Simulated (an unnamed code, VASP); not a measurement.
## HfN: VASP beside the unnamed code

```xyz
2
Lattice="0.0000 2.2477 2.2590 2.2477 0.0000 2.2590 2.2477 2.2477 0.0000" Properties=species:S:1:pos:R:3 pbc="T T T"
Hf    0.0000    0.0000    0.0000
N     2.2477    2.2477    2.2590
```

Change from the starting cell: strain -0.0050 x Voigt [1, 1, 0, 0, 0, 0], atoms carried along.

Alike in both runs: task single point; functional r2SCAN; k mesh 18 × 18 × 18; occupations gaussian, width 0.15 eV; no spin polarisation.

```csv
,VASP,unnamed code
version,VASP 6.6.1,unnamed code
potentials or method,"VASP PAW PBE potentials, release 64 (Hf_pv, N)","scalar-relativistic, plane waves, PAW"
plane-wave cutoff (eV),520,500
valence electrons in the cell,15,31
```

```tsv
	VASP	unnamed code	unnamed code less VASP
gap on the k mesh at the Fermi level (eV)	none	none	-
pressure (GPa)	1.7	4.4	+2.71
traceless stress, the component that is largest in VASP (GPa)	-1.67	-1.70	-0.030
```

VASP's potentials were made for PBE, not for r2SCAN. A gap of «none» marks a metal or a gap that the smearing closes. The functional is the same, so the differences come from potentials, cutoffs and numerics. VASP's potentials hold 15 valence electrons a cell and the unnamed code's 31, so a difference there can come from the potentials and not from the codes.

Neither program's run includes spin-orbit coupling.

Run times:

- unnamed code: 51 s of wall time on 1 thread of an Intel Xeon at 2.5 GHz (Skylake/Cascade Lake), started by `dft run input.yaml --threads 1 --pin off --max-ram 2560MiB --backend cpu --events-out ev --progress --plain --runs-dir out`.

Each time is that of a single run on a host shared with other jobs, which can slow it. A time includes anything else that the run computed. The unnamed code was a development build.
